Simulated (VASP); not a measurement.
B5H9:

```
CELL_PARAMETERS angstrom
-3.62297 3.62297 2.65504
3.62297 -3.62297 2.65504
3.62297 3.62297 -2.65504
ATOMIC_POSITIONS crystal
B 0.23037 0.23037 0.00000
B 0.19335 0.01893 0.17442
B 0.84452 0.01893 0.82558
B 0.01893 0.19335 0.17442
B 0.01893 0.84452 0.82558
H 0.45312 0.45312 0.00000
H 0.38119 0.04467 0.33653
H 0.70814 0.04467 0.66347
H 0.04467 0.38119 0.33653
H 0.04467 0.70814 0.66347
H 0.98120 0.71835 0.00000
H 0.71835 0.98120 0.00000
H 0.71835 0.71835 0.73715
H 0.98120 0.98120 0.26285
```

Base run:

* Program: VASP 6.6.1
* Functional: PBE
* Potentials or basis: VASP PAW PBE potentials, release 64 (B, H)
* Cutoff: 520 eV
* k mesh: 7 × 7 × 7
* Occupations: fermi-dirac, width 0.05 eV
* Spin: no spin polarisation

Its results: band gap on the k mesh 5.72 eV (least direct gap 5.91 eV); pressure 1.0 GPa; largest force 0.172 eV/Å.

Q: The run is repeated on the same cell with these changes: functional from PBE to PBEsol. What comes out?

A: Band gap on the k mesh 5.65 eV (least direct gap 5.84 eV); pressure 0.8 GPa; largest force 0.431 eV/Å.

Caveats: an odd mesh through Γ misses points on the zone boundary, where band edges can lie; the PAW data sets were made with another functional, which shifts forces and pressure a little (at least some runs).

Run times: of two timed runs behind this (inputs of 14 atoms), the shorter took 2.5 min of wall time and the longer 2.7 min, on one MPI rank of Intel Xeon 6975P-C (Granite Rapids). Launch command: `mpirun -np 1 vasp_std > vasp.out`. The hosts were shared with other jobs, which can slow a run.
